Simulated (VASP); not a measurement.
# NiO (Fm-3m) in VASP: a series of runs

NiO is run at these levels: PBE+U; tasks: single point, phonons.

Everything below comes from runs of VASP 6.6.1. Logs are shortened: lines on timing, memory, paths and dates and some standing lists are left out, and cuts for length are marked.

**1. The cell of the first run**

It takes space group Fm-3m (No. 225, cubic). The conventional cell has a = 4.267 Å, b = 4.267 Å, c = 4.267 Å, α = 90.00°, β = 90.00°, γ = 90.00°. Within 2.8 Å of Ni (site symmetry m-3m) lie 6 O at 2.13 Å. Within 2.8 Å of O (site symmetry m-3m) lie 6 Ni at 2.13 Å.

**2. Single point, PBE+U, collinear spin, ferromagnetic start**

Contents of INCAR:

```
SYSTEM = NiO
PREC = Accurate ; ENCUT = 700
EDIFF = 1E-6 ; ISMEAR = 0
SIGMA = 0.02 ; LREAL = .FALSE.
LASPH = .TRUE. ; NELM = 200
ALGO = Normal ; ISIF = 2
LWAVE = .FALSE. ; LCHARG = .TRUE.
ISPIN = 2 ; MAGMOM = 1.91 0.21
LORBIT = 11 ; LMAXMIX = 4
LDAU = .TRUE. ; LDAUTYPE = 2
LDAUL = 2 -1 ; LDAUU = 6.2 0
LDAUJ = 0 0 ; LDAUPRINT = 1
GGA = PE ; LELF = .TRUE.
LVHAR = .TRUE. ; NBANDS = 23
GGA_COMPAT = .FALSE.
```

Contents of KPOINTS:

```
regular mesh
0
G
  12 12 12
  0 0 0
```

Contents of POSCAR:

```
NiO
1.0
    0.0000000000      2.1337376274      2.1337376274
    2.1337376274      0.0000000000      2.1337376274
    2.1337376274      2.1337376274      0.0000000000
Ni O
1 1
Direct
    0.0000000000      0.0000000000      0.0000000000
    0.5000000000      0.5000000000      0.5000000000
```

Potentials or basis: VASP PAW PBE potentials, release 64 (Ni_sv_GW, O).

On the command line:

```bash
cat potpaw_PBE.64/Ni_sv_GW/POTCAR potpaw_PBE.64/O/POTCAR > POTCAR
mpirun -np 1 vasp_std > vasp.out
```

OUTCAR:

```text
SYSTEM = NiO
   PREC = Accurate
   ENCUT = 700
   EDIFF = 1E-6
   ISMEAR = 0
   LREAL = .FALSE.
   LASPH = .TRUE.
   NELM = 200
   ISIF = 2
   ISPIN = 2
   LORBIT = 11
   GGA = PE

 ion  position               nearest neighbor table
   1  0.000  0.000  0.000-   2 2.13   2 2.13   2 2.13   2 2.13   2 2.13   2 2.13
   2  0.500  0.500  0.500-   1 2.13   1 2.13   1 2.13   1 2.13   1 2.13   1 2.13

  LATTYP: Found a face centered cubic cell.
 ALAT       =     4.2674752548

  Lattice vectors:

 A1 = (   0.0000000000,   2.1337376274,   2.1337376274)
 A2 = (   2.1337376274,   0.0000000000,   2.1337376274)
 A3 = (   2.1337376274,   2.1337376274,   0.0000000000)

Analysis of symmetry for initial positions (statically):
=====================================================================
 Subroutine PRICEL returns:
 Original cell was already a primitive cell.

 Routine SETGRP: Setting up the symmetry group for a
 face centered cubic supercell.

 Subroutine GETGRP returns: Found 48 space group operations
 (whereof 48 operations were pure point group operations)
 out of a pool of 48 trial point group operations.

The static configuration has the point symmetry O_h .

Analysis of symmetry for dynamics (positions and initial velocities):
=====================================================================
 Subroutine PRICEL returns:
 Original cell was already a primitive cell.

 Routine SETGRP: Setting up the symmetry group for a
 face centered cubic supercell.

 Subroutine GETGRP returns: Found 48 space group operations
 (whereof 48 operations were pure point group operations)
 out of a pool of 48 trial point group operations.

The dynamic configuration has the point symmetry O_h .

Analysis of structural, dynamic, and magnetic symmetry:
=====================================================================
 Subroutine PRICEL returns:
 Original cell was already a primitive cell.

 Routine SETGRP: Setting up the symmetry group for a
 face centered cubic supercell.

 Subroutine GETGRP returns: Found 48 space group operations
 (whereof 48 operations were pure point group operations)
 out of a pool of 48 trial point group operations.

The overall configuration has the point symmetry O_h .

 Subroutine INISYM returns: Found 48 space group operations
 (whereof 48 operations are pure point group operations),
 and found     1 'primitive' translations

----------------------------------------------------------------------------------------

                                     Primitive cell

  volume of cell :      19.4291

  direct lattice vectors                    reciprocal lattice vectors
     0.000000000  2.133737627  2.133737627    -0.234330591  0.234330591  0.234330591
     2.133737627  0.000000000  2.133737627     0.234330591 -0.234330591  0.234330591
     2.133737627  2.133737627  0.000000000     0.234330591  0.234330591 -0.234330591

  length of vectors
     3.017560691  3.017560691  3.017560691     0.405872490  0.405872490  0.405872490

  position of ions in fractional coordinates (direct lattice)
     0.000000000  0.000000000  0.000000000
     0.500000000  0.500000000  0.500000000

  ion indices of the primitive-cell ions
   primitive index   ion index
                 1           1
                 2           2

----------------------------------------------------------------------------------------

 KPOINTS: regular mesh

Automatic generation of k-mesh.
 Grid dimensions read from file:
 generate k-points for:   12   12   12

 Generating k-lattice:

  Cartesian coordinates                     Fractional coordinates (reciprocal lattice)
    -0.019527549  0.019527549  0.019527549     0.083333333  0.000000000  0.000000000
     0.019527549 -0.019527549  0.019527549     0.000000000  0.083333333  0.000000000
     0.019527549  0.019527549 -0.019527549     0.000000000  0.000000000  0.083333333

  Length of vectors
     0.033822707  0.033822707  0.033822707

  Shift w.r.t. Gamma in fractional coordinates (k-lattice)
     0.000000000  0.000000000  0.000000000

 Subroutine IBZKPT returns following result:
 ===========================================

 Found     72 irreducible k-points:

 Following reciprocal coordinates:
            Coordinates               Weight
  0.000000  0.000000  0.000000      1.000000
  0.083333  0.000000  0.000000      8.000000
  0.166667  0.000000  0.000000      8.000000
  0.250000  0.000000  0.000000      8.000000
  0.333333  0.000000  0.000000      8.000000
  0.416667  0.000000  0.000000      8.000000
[... 16 lines left out ...]
  0.500000  0.166667  0.000000     24.000000
 -0.416667  0.166667  0.000000     24.000000
 [... further k-points ...]
   k-points           NKPTS =     72   k-points in BZ     NKDIM =     72   number of bands    NBANDS=     23
   number of dos      NEDOS =    301   number of ions     NIONS =      2
   total plane-waves  NPLWV =  21952
   dimension x,y,z NGX =    28 NGY =   28 NGZ =   28
   dimension x,y,z NGXF=    56 NGYF=   56 NGZF=   56
   ions per type =               1   1
   NGX,Y,Z   is equivalent  to a cutoff of  15.43, 15.43, 15.43 a.u.
   NGXF,Y,Z  is equivalent  to a cutoff of  30.85, 30.85, 30.85 a.u.
 SYSTEM =  NiO
   PREC   = accura    normal or accurate (medium, high low for compatibility)
   ISTART =      0    job   : 0-new  1-cont  2-samecut
   ICHARG =      2    charge: 1-file 2-atom 10-const
   ISPIN  =      2    spin polarized calculation?
   LNONCOLLINEAR =      F non collinear calculations
   LSORBIT =      F    spin-orbit coupling
   LASPH  =      T    aspherical Exc in radial PAW
   ENCUT  =  700.0 eV  51.45 Ry    7.17 a.u.   6.51  6.51  6.51*2*pi/ulx,y,z
   NELM   =    200;   NELMIN=  2; NELMDL= -5     # of ELM steps
   EDIFF  = 0.1E-05   stopping-criterion for ELM
   LREAL  =      F    real-space projection
   EDIFFG = 0.1E-04   stopping-criterion for IOM
   NSW    =      0    number of steps for IOM
   IBRION =     -1    ionic relax: 0-MD 1-quasi-New 2-CG
   NFREE  =      0    steps in history (QN), initial steepest desc. (CG)
   ISIF   =      2    stress and relaxation
   ISYM   =      2    0-nonsym 1-usesym 2-fastsym
   POTIM  = 0.5000    time-step for ionic-motion
   TEBEG  =    0.0;   TEEND  =   0.0 temperature during run
   PSTRESS=    0.0 pullay stress
   NELECT =      24.0000    total number of electrons
   NUPDOWN=      -1.0000    fix difference up-down
   EMIN   =  10.00;   EMAX   =-10.00  energy-range for DOS
   EFERMI =   0.00;   METHOD = LEGACY
   ISMEAR =     0;   SIGMA  =   0.02  broadening in eV -4-tet -1-fermi 0-gaus
   EFERMI_NEDOS =   21; number of points for ismear=-14 and -15
   IALGO  =     38    algorithm
   IMIX   =      4    mixing-type and parameters
     AMIX     =   0.40;   BMIX     =  1.00
     AMIX_MAG =   1.60;   BMIX_MAG =  1.00
  volume/ion in A,a.u.               =       9.71        65.56
  Fermi-wavevector in a.u.,A,eV,Ry     =   1.756552  3.319401 41.980413  3.085473
  Thomas-Fermi vector in A             =   2.826079
   LORBIT       =     11    0 simple, 1 ext, 2 COOP (PROOUT), +10 PAW based schemes
 LDA+U is selected, type is set to LDAUTYPE =  2
   angular momentum for each species LDAUL =     2   -1
   U (eV)           for each species LDAUU =   6.2  0.0
   J (eV)           for each species LDAUJ =   0.0  0.0
   GGA     = PE    functional components
   LHFCALC =     F    Hartree Fock is set to
   AEXX    =    0.0000 exact exchange contribution
   IVDW    =     0    specifies the selected vdW correction
   LEPSILON=     F    determine dielectric tensor
   LRPA    =     F    only Hartree local field effects (RPA)
 spin polarized calculation
 Gauss-broadening in eV      SIGMA  =   0.02
  energy-cutoff  :      700.00
  volume of cell :       19.43
 maximum number of plane-waves:       869
 NGX is ok and might be reduce to    28

atom =   1  type =  1  l = 2

 onsite density matrix

spin component  1

  0.9390  0.0000  0.0000 -0.0000  0.0000
  0.0000  0.9390  0.0000 -0.0000  0.0000
  0.0000  0.0000  0.9671  0.0000 -0.0000
 -0.0000 -0.0000  0.0000  0.9390  0.0000
  0.0000  0.0000 -0.0000  0.0000  0.9671

spin component  2

  0.9319  0.0000  0.0000 -0.0000 -0.0000
  0.0000  0.9319 -0.0000 -0.0000 -0.0000
  0.0000 -0.0000  0.0887 -0.0000 -0.0000
 -0.0000 -0.0000 -0.0000  0.9319  0.0000
 -0.0000 -0.0000 -0.0000  0.0000  0.0887

 occupancies and eigenvectors

  o =  0.0887  v =  0.0000  0.0000  0.0000  0.0000  0.0000  0.0000 -0.0000 -0.8266  0.0000 -0.5629      0.0000  0.0000  0.0000  0.0000  0.0000  0.0000  0.0000  0.0000  0.0000  0.0000
  o =  0.0887  v =  0.0000  0.0000  0.0000  0.0000  0.0000  0.0000  0.0000  0.5629  0.0000 -0.8266      0.0000  0.0000  0.0000  0.0000  0.0000  0.0000  0.0000  0.0000  0.0000  0.0000
  o =  0.9319  v =  0.0000  0.0000  0.0000  0.0000  0.0000  0.0000  0.8294 -0.0000  0.5587  0.0000      0.0000  0.0000  0.0000  0.0000  0.0000  0.0000  0.0000  0.0000  0.0000  0.0000
  o =  0.9319  v =  0.0000  0.0000  0.0000  0.0000  0.0000  0.0000 -0.5587  0.0000  0.8294 -0.0000      0.0000  0.0000  0.0000  0.0000  0.0000  0.0000  0.0000  0.0000  0.0000  0.0000
  o =  0.9319  v =  0.0000  0.0000  0.0000  0.0000  0.0000  1.0000  0.0000  0.0000  0.0000  0.0000      0.0000  0.0000  0.0000  0.0000  0.0000  0.0000  0.0000  0.0000  0.0000  0.0000
  o =  0.9390  v =  0.0000 -0.9645 -0.0000  0.2640 -0.0000  0.0000  0.0000  0.0000  0.0000  0.0000      0.0000  0.0000  0.0000  0.0000  0.0000  0.0000  0.0000  0.0000  0.0000  0.0000
  o =  0.9390  v =  0.0000  0.2640  0.0000  0.9645  0.0000  0.0000  0.0000  0.0000  0.0000  0.0000      0.0000  0.0000  0.0000  0.0000  0.0000  0.0000  0.0000  0.0000  0.0000  0.0000
  o =  0.9390  v =  1.0000  0.0000  0.0000  0.0000  0.0000  0.0000  0.0000  0.0000  0.0000  0.0000      0.0000  0.0000  0.0000  0.0000  0.0000  0.0000  0.0000  0.0000  0.0000  0.0000
  o =  0.9671  v =  0.0000 -0.0000  0.9973  0.0000 -0.0737  0.0000  0.0000  0.0000  0.0000  0.0000      0.0000  0.0000  0.0000  0.0000  0.0000  0.0000  0.0000  0.0000  0.0000  0.0000
  o =  0.9671  v =  0.0000  0.0000 -0.0737  0.0000 -0.9973  0.0000  0.0000  0.0000  0.0000  0.0000      0.0000  0.0000  0.0000  0.0000  0.0000  0.0000  0.0000  0.0000  0.0000  0.0000

 number of electron      23.9999994 magnetization       2.0000148

 Free energy of the ion-electron system (eV)
  ---------------------------------------------------
  ext. energy  EPLUGINS =         0.00000000
  ---------------------------------------------------
  free energy    TOTEN  =       -10.25889843 eV

  energy without entropy =      -10.25889843  energy(sigma->0) =      -10.25889843

 E-fermi :   5.7934     XC(G=0): -12.6175

 val. band max:        5.4249262884   @ k =   0.5000   0.0000   0.0000
 cond. band min:       7.4285778330   @ k =   0.0000   0.0000   0.0000
 fundamental gap:      2.0036515446
 Fermi energy:         5.7934488924

 spin component 1

 k-point     1 :       0.0000    0.0000    0.0000
  band No.  band energies     occupation
      1     -98.5920      1.00000
      2     -58.9667      1.00000
      3     -58.9667      1.00000
      4     -58.9667      1.00000
      5     -13.1807      1.00000
      6      -0.1163      1.00000
[... 613 lines left out ...]
     22      35.1537      0.00000
     23      35.3935      0.00000

 [... further k-points ...]

 spin component 2

 k-point     1 :       0.0000    0.0000    0.0000
  band No.  band energies     occupation
      1     -96.3046      1.00000
      2     -56.7321      1.00000
      3     -56.7321      1.00000
      4     -56.7321      1.00000
      5     -12.8987      1.00000
      6       1.9677      1.00000
[... 613 lines left out ...]
     22      35.9061      0.00000
     23      36.2775      0.00000

 [... further k-points ...]

------------------------ aborting loop because EDIFF is reached ----------------------------------------

  FORCE on cell =-STRESS in cart. coord.  units (eV):
  Direction    XX          YY          ZZ          XY          YZ          ZX
  --------------------------------------------------------------------------------------
  -------------------------------------------------------------------------------------
  Total       -0.2712576     -0.2712576     -0.2712576     -0.0000000     -0.0000000      0.0000000
  in kB      -22.3686342    -22.3686342    -22.3686342     -0.0000000     -0.0000000      0.0000000
  external PRESSURE =     -22.3686342 kB  Pullay stress =       0.0000000 kB

 VOLUME and BASIS-vectors are now :
 -----------------------------------------------------------------------------
  energy-cutoff  :      700.00
  volume of cell :       19.43
      direct lattice vectors                 reciprocal lattice vectors
     0.000000000  2.133737627  2.133737627    -0.234330591  0.234330591  0.234330591
     2.133737627  0.000000000  2.133737627     0.234330591 -0.234330591  0.234330591
     2.133737627  2.133737627  0.000000000     0.234330591  0.234330591 -0.234330591

 POSITION                                       TOTAL-FORCE (eV/Angst)
 -----------------------------------------------------------------------------------
      0.00000      0.00000      0.00000         0.000000     -0.000000      0.000000
      2.13374      2.13374      2.13374        -0.000000      0.000000     -0.000000
 -----------------------------------------------------------------------------------
    total drift:                                0.000000      0.000000      0.000000

  FREE ENERGIE OF THE ION-ELECTRON SYSTEM (eV)
  ---------------------------------------------------
  free  energy   TOTEN  =       -10.2588984277 eV

  energy  without entropy=      -10.2588984277  energy(sigma->0) =      -10.25889843

 total charge

# of ion       s       p       d       f       tot
--------------------------------------------------
    1        2.155   6.203   7.699   0.008  16.065
    2        1.544   3.465   0.000   0.000   5.010
--------------------------------------------------
tot          3.699   9.668   7.699   0.008  21.074

 magnetization (x)

# of ion       s       p       d       f       tot
--------------------------------------------------
    1        0.010   0.012   1.775   0.001   1.797
    2        0.020   0.143   0.000   0.000   0.164
--------------------------------------------------
tot          0.030   0.155   1.775   0.001   1.961
```

Run time: 4.2 min. Hardware: 1 thread of AMD EPYC 7R43 (Zen 3), shared host; peak memory 0.21 GiB.

Results:

| Item | Value |
| --- | --- |
| Free energy | -10.2589 eV |
| Pressure | -2.2 GPa |
| Band gap on the k mesh | 2.00 eV (least direct gap 3.17 eV) |
| Net moment | 2.00 μB per cell |
| Site moments | Ni +1.80; O +0.16 μB |
| Valence electrons inside the program's atomic spheres | Ni 16.07; O 5.01 |

Levels at points of the mesh, in eV from the valence-band top:
Spin up:
| k point | band 9 | band 10 | band 11 | band 12 | band 13 | band 14 | band 15 | band 16 | band 17 | band 18 |
| --- | --- | --- | --- | --- | --- | --- | --- | --- | --- | --- |
| (0.00, 0.00, 0.00) | -4.50 | -4.50 | -1.48 | -1.48 | -1.48 | 2.00 | 18.27 | 18.49 | 18.49 | 18.49 |
| (0.50, 0.00, 0.00) | -4.06 | -4.06 | -2.92 | 0.00 | 0.00 | 6.20 | 10.29 | 14.23 | 14.23 | 20.67 |
| (0.50, 0.50, 0.00) | -4.72 | -3.78 | -3.78 | -2.77 | -2.77 | 6.30 | 11.16 | 11.96 | 16.68 | 16.68 |
Spin down:
```
           k point  band 8  band 9  band 10  band 11  band 12  band 13  band 14  band 15
(0.00, 0.00, 0.00)   -3.46   -1.17    -1.17    -1.17     2.35     2.85     2.85    18.22
(0.50, 0.00, 0.00)   -3.64   -1.98    -1.87    -1.87     5.02     5.02     6.38    10.75
(0.50, 0.50, 0.00)   -2.65   -2.65    -2.48    -2.48     3.31     3.66     6.92    11.43
```

Eigenvalues of the final occupation matrices:
| site | spin | trace | eigenvalues |
| --- | --- | --- | --- |
| site 1 d | 1 | 4.75 | 0.94 0.94 0.94 0.97 0.97 |
| site 1 d | 2 | 2.97 | 0.09 0.09 0.93 0.93 0.93 |

Caveat: a cell with one magnetic atom can't hold antiferromagnetic order, which such compounds often take.

(Part 1 of 2 ends here.)
